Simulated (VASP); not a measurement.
SnSe2, a slab with vacuum:

```
CELL_PARAMETERS angstrom
3.98860 0.00000 0.00000
-1.99430 3.45423 0.00000
0.00000 0.00000 30.06503
ATOMIC_POSITIONS crystal
Sn 0.00000 0.00000 0.29935
Se 0.33333 0.66667 0.34999
Se 0.66667 0.33333 0.24871
```

This cell differs from its parent crystal: strain +4.0%.

Base run:

```yaml
Program: VASP 6.6.1
Functional: r2SCAN
Potentials_or_basis: VASP PAW PBE potentials, release 64 (Sn_d, Se)
Cutoff: 520 eV
k_mesh: 12 × 12 × 1
Occupations: gaussian, width 0.01 eV
Spin: no spin polarisation
```

Its results: band gap on the k mesh 1.25 eV (least direct gap 1.44 eV); largest force 0.018 eV/Å.

Q: The run is repeated on the same cell with these changes: functional from r2SCAN to PBE; occupations from gaussian, width 0.01 eV to fermi-dirac, width 0.02 eV. What comes out?

A: Band gap on the k mesh 0.97 eV (least direct gap 1.16 eV); largest force 0.280 eV/Å.

Caveats: spin-orbit coupling is left out, which moves the levels of the heavy elements; the PAW data sets were made with another functional, which shifts forces and pressure a little (at least some runs).

A k mesh can miss the band edges.

Wall time of the runs with 3 atoms in the input: PBE single point, 2 min on one MPI rank of AMD EPYC 9R45 (Zen 5); r2SCAN single point, 29 min on one MPI rank of Intel Xeon 8259CL. Launch command: `mpirun -np 1 vasp_std > vasp.out`. Each time covers all that its run computed. The hosts were shared, so the times are rough.
